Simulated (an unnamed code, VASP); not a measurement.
**B2Sb3Os in VASP and in the unnamed code**

```xyz
6
Lattice="4.7632 0.0000 0.0000 0.0000 4.7632 0.0000 0.0000 0.0000 5.9040" Properties=species:S:1:pos:R:3 pbc="T T T"
B     2.3816    2.3816    0.0000
B     0.0000    0.0000    0.0000
Sb    0.0000    2.3816    0.0000
Sb    2.3816    0.0000    0.0000
Sb    2.3816    2.3816    2.9520
Os    0.0000    0.0000    2.9520
```

Alike in both runs: task relaxation of cell and atoms; functional PBE; k mesh 4 × 4 × 4; occupations gaussian, width 0.1 eV; no spin polarisation.

|  | VASP | unnamed code |
| --- | --- | --- |
| version | VASP 6.6.1 | unnamed code |
| potentials or method | VASP PAW PBE potentials, release 64 (B, Sb, Os), cutoff 600 eV | scalar-relativistic, plane waves, PAW |
| valence electrons in the cell | 29 | 67 |

The unnamed code gave:

- gap on the k mesh at the Fermi level, each at its own relaxed structure (eV): none
- relaxed volume (Å³/atom): 17.42
- relaxed length of the cell vector where the two differ most in proportion (Å): 4.546

**Question.** What did VASP give for the same quantities?

**Answer.** gap on the k mesh at the Fermi level, each at its own relaxed structure (eV): none; relaxed volume (Å³/atom): 17.44; relaxed length of the cell vector where the two differ most in proportion (Å): 4.548.

A gap of «none» marks a metal or a gap that the smearing closes. VASP's potentials hold 29 valence electrons a cell and the unnamed code's 67, so a difference there can come from the potentials and not from the codes.

Spin-orbit coupling is off throughout. Noted on VASP's run: the volume moved by over 15 %.

Time and hardware:

- unnamed code: 32 s of wall time on 1 thread of an Arm Neoverse V2, started by `dft run input.yaml --threads 1 --pin off --max-ram 2560MiB --backend cpu --events-out ev --progress --plain --runs-dir out`.

Each run was timed once on a host shared with other jobs, which can slow it. The unnamed code's time covers its whole relaxation, of 7 steps. The unnamed code was a development build.
